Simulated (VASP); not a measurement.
Ba: single point with BLYP

Crystal: Ba.

```
Ba
1.0
    -2.51695    2.51695    2.51695
     2.51695   -2.51695    2.51695
     2.51695    2.51695   -2.51695
Ba
1
Direct
  0.00000 0.00000 0.00000
```

```json
{
 "Program": "VASP 6.6.1",
 "Task": "single point",
 "Functional": "BLYP",
 "Potentials or basis": "VASP PAW PBE potentials, release 64 (Ba_sv)",
 "Cutoff": "520 eV",
 "k mesh": "14 × 14 × 14",
 "Occupations": "fermi-dirac, width 0.1 eV",
 "Spin": "no spin polarisation",
 "Dipole correction": "no",
 "Further INCAR settings": "ALGO = Normal; EDIFF = 1e-07; NBANDS = 11"
}
```

| Quantity | Value |
| --- | --- |
| Pressure | 0.4 GPa |
| Band gap on the k mesh | zero (bands 5 and 6 overlap by 0.99 eV) |

Levels at points of the mesh, in eV from the Fermi level:
| k point | band 1 | band 2 | band 3 | band 4 | band 5 | band 6 | band 7 | band 8 | band 9 | band 10 |
| --- | --- | --- | --- | --- | --- | --- | --- | --- | --- | --- |
| (0.00, 0.00, 0.00) | -28.98 | -14.00 | -14.00 | -14.00 | -2.68 | 1.68 | 1.68 | 1.68 | 3.02 | 3.02 |
| (0.50, 0.00, 0.00) | -28.94 | -14.43 | -14.14 | -14.00 | -0.89 | 0.61 | 1.35 | 2.99 | 3.53 | 4.92 |
| (0.50, 0.50, 0.50) | -28.91 | -14.30 | -14.30 | -14.30 | -0.57 | -0.57 | 4.42 | 4.42 | 4.42 | 4.46 |

Wall time 64 s on 1 thread of Oxide Virtual Turin-like Processor (shared host), peak memory 0.18 GiB.

Caveat: the PAW data sets were made with another functional, which shifts forces and pressure a little; spin-orbit coupling is left out, which moves the levels of the heavy elements.
